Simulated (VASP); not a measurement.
Ge2Sb2Te5, 54 atoms in the cell. The typed cell holds 54 atoms: a = 12.052 Å, b = 12.710 Å, c = 11.196 Å, α = 79.21°, β = 74.43°, γ = 90.10°. 

- Program: VASP 6.6.1
- Task: single point
- Functional: PBE
- Dispersion: D3(BJ)
- Potentials or basis: VASP PAW PBE potentials, release 64 (Te, Ge_d, Sb)
- Cutoff: 520 eV
- k mesh: 2 × 2 × 2
- Occupations: gaussian, width 0.03 eV
- Spin: no spin polarisation
- Dipole correction: no
- Further INCAR settings: LREAL = Auto; ALGO = Normal; EDIFF = 1e-06; NBANDS = 237

Potentials or basis: VASP PAW PBE potentials, release 64 (Te, Ge_d, Sb).

Launch:

```bash
$ cat potpaw_PBE.64/Te/POTCAR potpaw_PBE.64/Ge_d/POTCAR potpaw_PBE.64/Sb/POTCAR > POTCAR
$ mpirun -np 1 vasp_std > vasp.out
```

Hardware: 1 × NVIDIA H100 80GB with 1 thread of AMD EPYC 7R13 Processor (Zen 3), with other jobs on the host.

Problem. How long does it take, and how much memory?

Solution. Wall time 7.4 min on 1 × NVIDIA H100 80GB with 1 thread of AMD EPYC 7R13 Processor (Zen 3), on a shared host, peak memory 3.2 GiB. Counts: scf iterations 15, k points 8.
